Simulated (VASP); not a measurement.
# Hf4F3 (P-3m1) in VASP: relaxation of cell and atoms with PBE

Aim: the relaxation of cell and atoms of Hf4F3 with PBE.

All numbers are computed with VASP 6.6.1; they aren't measurements. Logs are shortened: lines on timing, memory, paths and dates and some standing lists are left out, and cuts for length are marked.

### 1 The cell of the first run

It takes space group P-3m1 (No. 164, trigonal). Conventional cell: a = 3.187 Å, b = 3.187 Å, c = 13.765 Å, α = 90.00°, β = 90.00°, γ = 120.00°. Hf (site symmetry 3m) has 3 F at 2.54 Å and 9 Hf at 3.02 to 3.19 Å within 3.3 Å. Within 3.2 Å of Hf (site symmetry 3m) lie 3 F at 2.31 Å and 9 Hf at 3.02 to 3.19 Å. F (site symmetry -3m) has 6 Hf at 2.54 Å and 6 F at 3.19 Å within 3.3 Å. F (site symmetry 3m) has 3 Hf at 2.31 Å and 9 F at 3.19 to 3.26 Å within 3.3 Å.

### 2 Relaxation of cell and atoms, PBE

Contents of INCAR:

```
PREC = Accurate
ENCUT = 600
EDIFF = 1E-7
ISMEAR = 0
SIGMA = 0.1
LREAL = F
LASPH = T
NELM = 100
ALGO = Normal
ISIF = 3
LWAVE = F
LCHARG = F
GGA = PE
IBRION = 2
NSW = 100
EDIFFG = -0.01
```

Contents of KPOINTS:

```
regular mesh
0
Gamma
  12 12 4
```

Contents of POSCAR:

```
Hf4F3
1.0
    3.1868590823      0.0000000000      0.0000000000
   -1.5934295412      2.7599009236      0.0000000000
    0.0000000000      0.0000000000     13.7648355152
Hf F
4 3
Direct
    0.6666666667      0.3333333333      0.8729838621
    0.3333333333      0.6666666667      0.1270161379
    0.6666666667      0.3333333333      0.3008606228
    0.3333333333      0.6666666667      0.6991393772
    0.0000000000      0.0000000000      0.0000000000
    0.3333333333      0.6666666667      0.4021264819
    0.6666666667      0.3333333333      0.5978735181
```

Potentials or basis: VASP PAW PBE potentials, release 64 (Hf_pv, F).

Command:

```
> cat potpaw_PBE.64/Hf_pv/POTCAR potpaw_PBE.64/F/POTCAR > POTCAR
> mpirun -np 1 vasp_std > vasp.out
```

OUTCAR:

```text
PREC = Accurate
   ENCUT = 600
   EDIFF = 1E-7
   ISMEAR = 0
   LREAL = F
   LASPH = T
   NELM = 100
   ISIF = 3
   GGA = PE
   IBRION = 2
   NSW = 100
   EDIFFG = -0.01

 ion  position               nearest neighbor table
   1  0.667  0.333  0.873-   5 2.54   5 2.54   5 2.54   4 3.02   4 3.02   4 3.02
   2  0.333  0.667  0.127-   5 2.54   5 2.54   5 2.54   3 3.02   3 3.02   3 3.02
   3  0.667  0.333  0.301-   6 2.31   6 2.31   6 2.31   2 3.02   2 3.02   2 3.02
   4  0.333  0.667  0.699-   7 2.31   7 2.31   7 2.31   1 3.02   1 3.02   1 3.02
   5  0.000  0.000  0.000-   1 2.54   2 2.54   1 2.54   2 2.54   1 2.54   2 2.54
   6  0.333  0.667  0.402-   3 2.31   3 2.31   3 2.31
   7  0.667  0.333  0.598-   4 2.31   4 2.31   4 2.31

  LATTYP: Found a hexagonal cell.
 ALAT       =     3.1868590823
 C/A-ratio  =     4.3192482503

  Lattice vectors:

 A1 = (   3.1868590823,   0.0000000000,   0.0000000000)
 A2 = (  -1.5934295412,   2.7599009236,   0.0000000000)
 A3 = (   0.0000000000,   0.0000000000,  13.7648355152)

Analysis of symmetry for initial positions (statically):
=====================================================================
 Subroutine PRICEL returns:
 Original cell was already a primitive cell.

 Routine SETGRP: Setting up the symmetry group for a
 hexagonal supercell.

 Subroutine GETGRP returns: Found 12 space group operations
 (whereof 12 operations were pure point group operations)
 out of a pool of 24 trial point group operations.

The static configuration has the point symmetry D_3d.

Analysis of symmetry for dynamics (positions and initial velocities):
=====================================================================
 Subroutine PRICEL returns:
 Original cell was already a primitive cell.

 Routine SETGRP: Setting up the symmetry group for a
 hexagonal supercell.

 Subroutine GETGRP returns: Found 12 space group operations
 (whereof 12 operations were pure point group operations)
 out of a pool of 24 trial point group operations.

The dynamic configuration has the point symmetry D_3d.

 Subroutine INISYM returns: Found 12 space group operations
 (whereof 12 operations are pure point group operations),
 and found     1 'primitive' translations

----------------------------------------------------------------------------------------

                                     Primitive cell

  volume of cell :     121.0674

  direct lattice vectors                    reciprocal lattice vectors
     3.186859082  0.000000000  0.000000000     0.313788584  0.181165924  0.000000000
    -1.593429541  2.759900924  0.000000000     0.000000000  0.362331847  0.000000000
     0.000000000  0.000000000 13.764835515     0.000000000  0.000000000  0.072648888

  length of vectors
     3.186859082  3.186859082 13.764835515     0.362331847  0.362331847  0.072648888

  position of ions in fractional coordinates (direct lattice)
     0.666666667  0.333333333  0.872983862
     0.333333333  0.666666667  0.127016138
     0.666666667  0.333333333  0.300860623
     0.333333333  0.666666667  0.699139377
     0.000000000  0.000000000  0.000000000
     0.333333333  0.666666667  0.402126482
     0.666666667  0.333333333  0.597873518

  ion indices of the primitive-cell ions
   primitive index   ion index
                 1           1
                 2           2
                 3           3
                 4           4
                 5           5
                 6           6
                 7           7

----------------------------------------------------------------------------------------

 KPOINTS: regular mesh

Automatic generation of k-mesh.
 Grid dimensions read from file:
 generate k-points for:   12   12    4

 Generating k-lattice:

  Cartesian coordinates                     Fractional coordinates (reciprocal lattice)
     0.026149049  0.015097160  0.000000000     0.083333333  0.000000000  0.000000000
     0.000000000  0.030194321  0.000000000     0.000000000  0.083333333  0.000000000
     0.000000000  0.000000000  0.018162222     0.000000000  0.000000000  0.250000000

  Length of vectors
     0.030194321  0.030194321  0.018162222

  Shift w.r.t. Gamma in fractional coordinates (k-lattice)
     0.000000000  0.000000000  0.000000000

 Subroutine IBZKPT returns following result:
 ===========================================

 Found     69 irreducible k-points:

 Following reciprocal coordinates:
            Coordinates               Weight
  0.000000  0.000000  0.000000      1.000000
  0.083333  0.000000  0.000000      6.000000
  0.166667  0.000000  0.000000      6.000000
  0.250000  0.000000  0.000000      6.000000
  0.333333  0.000000  0.000000      6.000000
  0.416667 -0.000000  0.000000      6.000000
[... 16 lines left out ...]
  0.166667  0.000000  0.250000      6.000000
  0.000000  0.166667  0.250000      6.000000
 [... further k-points ...]
   k-points           NKPTS =     69   k-points in BZ     NKDIM =     69   number of bands    NBANDS=     36
   number of dos      NEDOS =    301   number of ions     NIONS =      7
   total plane-waves  NPLWV =  87808
   dimension x,y,z NGX =    28 NGY =   28 NGZ =  112
   dimension x,y,z NGXF=    56 NGYF=   56 NGZF=  224
   ions per type =               4   3
   NGX,Y,Z   is equivalent  to a cutoff of  14.61, 14.61, 13.53 a.u.
   NGXF,Y,Z  is equivalent  to a cutoff of  29.21, 29.21, 27.05 a.u.
 SYSTEM =  unknown system
   PREC   = accura    normal or accurate (medium, high low for compatibility)
   ISTART =      0    job   : 0-new  1-cont  2-samecut
   ICHARG =      2    charge: 1-file 2-atom 10-const
   ISPIN  =      1    spin polarized calculation?
   LNONCOLLINEAR =      F non collinear calculations
   LSORBIT =      F    spin-orbit coupling
   LASPH  =      T    aspherical Exc in radial PAW
   ENCUT  =  600.0 eV  44.10 Ry    6.64 a.u.   6.36  6.36 27.49*2*pi/ulx,y,z
   NELM   =    100;   NELMIN=  2; NELMDL= -5     # of ELM steps
   EDIFF  = 0.1E-06   stopping-criterion for ELM
   LREAL  =      F    real-space projection
   EDIFFG = -.1E-01   stopping-criterion for IOM
   NSW    =    100    number of steps for IOM
   IBRION =      2    ionic relax: 0-MD 1-quasi-New 2-CG
   NFREE  =      1    steps in history (QN), initial steepest desc. (CG)
   ISIF   =      3    stress and relaxation
   ISYM   =      2    0-nonsym 1-usesym 2-fastsym
   POTIM  = 0.5000    time-step for ionic-motion
   TEBEG  =    0.0;   TEEND  =   0.0 temperature during run
   PSTRESS=    0.0 pullay stress
   NELECT =      61.0000    total number of electrons
   NUPDOWN=      -1.0000    fix difference up-down
   EMIN   =  10.00;   EMAX   =-10.00  energy-range for DOS
   EFERMI =   0.00;   METHOD = LEGACY
   ISMEAR =     0;   SIGMA  =   0.10  broadening in eV -4-tet -1-fermi 0-gaus
   EFERMI_NEDOS =   21; number of points for ismear=-14 and -15
   IALGO  =     38    algorithm
   IMIX   =      4    mixing-type and parameters
     AMIX     =   0.40;   BMIX     =  1.00
     AMIX_MAG =   1.60;   BMIX_MAG =  1.00
  volume/ion in A,a.u.               =      17.30       116.71
  Fermi-wavevector in a.u.,A,eV,Ry     =   1.302694  2.461734 23.089235  1.697011
  Thomas-Fermi vector in A             =   2.433745
   LORBIT       =      0    0 simple, 1 ext, 2 COOP (PROOUT), +10 PAW based schemes
   GGA     = PE    functional components
   LHFCALC =     F    Hartree Fock is set to
   AEXX    =    0.0000 exact exchange contribution
   IVDW    =     0    specifies the selected vdW correction
   LEPSILON=     F    determine dielectric tensor
   LRPA    =     F    only Hartree local field effects (RPA)
 conjugate gradient relaxation of ions
 non-spin polarized calculation
 Gauss-broadening in eV      SIGMA  =   0.10
  energy-cutoff  :      600.00
  volume of cell :      121.07
 maximum number of plane-waves:      4073
 NGX is ok and might be reduce to    28

--------------------------------------- Ionic step        1  -------------------------------------------

 number of electron      60.9999991 magnetization

 Free energy of the ion-electron system (eV)
  ---------------------------------------------------
  ext. energy  EPLUGINS =         0.00000000
  ---------------------------------------------------
  free energy    TOTEN  =       -56.58473385 eV

  energy without entropy =      -56.55562109  energy(sigma->0) =      -56.57017747

------------------------ aborting loop because EDIFF is reached ----------------------------------------

  FORCE on cell =-STRESS in cart. coord.  units (eV):
  Direction    XX          YY          ZZ          XY          YZ          ZX
  --------------------------------------------------------------------------------------
  -------------------------------------------------------------------------------------
  Total       -0.7797825     -0.7797825     -0.5945259      0.0000000      0.0000000     -0.0000000
  in kB      -10.3194537    -10.3194537     -7.8678125      0.0000000      0.0000000     -0.0000000
  external PRESSURE =      -9.5022399 kB  Pullay stress =       0.0000000 kB

 VOLUME and BASIS-vectors are now :
 -----------------------------------------------------------------------------
  energy-cutoff  :      600.00
  volume of cell :      121.07
      direct lattice vectors                 reciprocal lattice vectors
     3.186859082  0.000000000  0.000000000     0.313788584  0.181165924  0.000000000
    -1.593429541  2.759900924  0.000000000     0.000000000  0.362331847  0.000000000
     0.000000000  0.000000000 13.764835515     0.000000000  0.000000000  0.072648888
[... 124 lines left out ...]
 POSITION                                       TOTAL-FORCE (eV/Angst)
 -----------------------------------------------------------------------------------
      1.58792      0.91679     12.00306         0.000000     -0.000000     -0.005937
     -0.00000      1.83358      1.74555        -0.000000      0.000000      0.005937
      1.58792      0.91679      4.14233         0.000000     -0.000000     -0.010352
     -0.00000      1.83358      9.60628        -0.000000      0.000000      0.010352
      0.00000      0.00000     -0.00000         0.000000      0.000000      0.000000
     -0.00000      1.83358      5.52316        -0.000000      0.000000      0.001580
      1.58792      0.91679      8.22545         0.000000     -0.000000     -0.001580
 -----------------------------------------------------------------------------------
    total drift:                                0.000000     -0.000000      0.000000

  FREE ENERGIE OF THE ION-ELECTRON SYSTEM (eV)
  ---------------------------------------------------
  free  energy   TOTEN  =       -56.5894510819 eV

  energy  without entropy=      -56.5597944542  energy(sigma->0) =      -56.57462277

--------------------------------------- Ionic step        5  -------------------------------------------

 number of electron      60.9999989 magnetization

 Free energy of the ion-electron system (eV)
  ---------------------------------------------------
  ext. energy  EPLUGINS =         0.00000000
  ---------------------------------------------------
  free energy    TOTEN  =       -56.58945112 eV

  energy without entropy =      -56.55979567  energy(sigma->0) =      -56.57462340

 E-fermi :   4.8408     XC(G=0): -10.6359

 val. band max:        4.8379974429   @ k =   0.1667   0.0833   0.5000
 cond. band min:       4.8489729799   @ k =  -0.0833   0.2500   0.2500
 fundamental gap:      0.0109755370
 Fermi energy:         4.8407717928

 k-point     1 :       0.0000    0.0000    0.0000
  band No.  band energies     occupation
      1     -26.9218      2.00000
      2     -26.8710      2.00000
      3     -26.3930      2.00000
      4     -26.2823      2.00000
      5     -26.1817      2.00000
      6     -26.1817      2.00000
[... 925 lines left out ...]
     35       6.0751      0.00000
     36       6.1313      0.00000

 [... further k-points ...]

------------------------ aborting loop because EDIFF is reached ----------------------------------------

  FORCE on cell =-STRESS in cart. coord.  units (eV):
  Direction    XX          YY          ZZ          XY          YZ          ZX
  --------------------------------------------------------------------------------------
  -------------------------------------------------------------------------------------
  Total       -0.0220158     -0.0220158      0.0330837      0.0000000     -0.0000000      0.0000000
  in kB       -0.2937234     -0.2937234      0.4413864      0.0000000     -0.0000000      0.0000000
  external PRESSURE =      -0.0486868 kB  Pullay stress =       0.0000000 kB

 VOLUME and BASIS-vectors are now :
 -----------------------------------------------------------------------------
  energy-cutoff  :      600.00
  volume of cell :      120.09
      direct lattice vectors                 reciprocal lattice vectors
     3.175854893  0.000000000 -0.000000000     0.314875847  0.181793655  0.000000000
    -1.587927447  2.750371016  0.000000000    -0.000000000  0.363587310 -0.000000000
    -0.000000000  0.000000000 13.748448882     0.000000000 -0.000000000  0.072735478

 POSITION                                       TOTAL-FORCE (eV/Angst)
 -----------------------------------------------------------------------------------
      1.58793      0.91679     12.00291         0.000000     -0.000000     -0.005585
     -0.00000      1.83358      1.74554        -0.000000      0.000000      0.005585
      1.58793      0.91679      4.14226         0.000000     -0.000000     -0.009759
     -0.00000      1.83358      9.60619        -0.000000      0.000000      0.009759
      0.00000      0.00000     -0.00000         0.000000     -0.000000      0.000000
     -0.00000      1.83358      5.52311        -0.000000      0.000000      0.001456
      1.58793      0.91679      8.22534         0.000000     -0.000000     -0.001456
 -----------------------------------------------------------------------------------
    total drift:                               -0.000000      0.000000      0.000000

  FREE ENERGIE OF THE ION-ELECTRON SYSTEM (eV)
  ---------------------------------------------------
  free  energy   TOTEN  =       -56.5894511229 eV

  energy  without entropy=      -56.5597956693  energy(sigma->0) =      -56.57462340

 reached required accuracy - stopping structural energy minimisation
```

Wall time 19 min (1 thread of Intel Xeon Platinum 8124M at 3.00GHz (Skylake/Cascade Lake), shared host); peak memory 0.49 GiB.

Results:

```
Free energy                           : -56.5895 eV
Relaxed volume                        : 17.16 Å³/atom
Relaxed cell                          : a = 3.176 Å, b = 3.176 Å, c = 13.748 Å, α = 90.00°, β = 90.00°, γ = 120.00°
Space group after relaxing (to 0.1 Å) : P-3m1 (No. 164)
Energy gained by relaxing             : 0.7 meV/atom
Ionic steps                           : 5
Pressure after relaxing               : 0.0 GPa
Largest force after relaxing          : 0.010 eV/Å
Band gap on the k mesh                : zero (an odd number of electrons rules out a gap without spin polarisation)
```

Forces on the atoms (eV/Å):
```
Hf   0.000  0.000 -0.006
Hf   0.000  0.000  0.006
Hf   0.000  0.000 -0.010
Hf   0.000  0.000  0.010
F    0.000  0.000  0.000
F    0.000  0.000  0.001
F    0.000  0.000 -0.001
```

Step by step:
```
step  energy change (eV)  largest force (eV/Å)  pressure (GPa)  volume (Å³)
   1              0.0000                0.1621           -0.95       121.07
   2             -0.0022                0.0931            0.85       119.28
   3             -0.0044                0.0462            0.09       120.01
   4             -0.0047                0.0104            0.00       120.09
   5             -0.0047                0.0098            0.00       120.09
```

Final structure:
```
Hf F
1.0
     3.17585    0.00000    0.00000
    -1.58793    2.75037    0.00000
     0.00000    0.00000   13.74845
Hf F
4 3
Direct
  0.66667 0.33333 0.87304
  0.33333 0.66667 0.12696
  0.66667 0.33333 0.30129
  0.33333 0.66667 0.69871
  0.00000 0.00000 0.00000
  0.33333 0.66667 0.40173
  0.66667 0.33333 0.59827
```

Caveat: spin-orbit coupling is left out, which moves the levels of the heavy elements; an odd number of electrons without spin polarisation forces a metal; a magnetic or distorted state may lie lower.
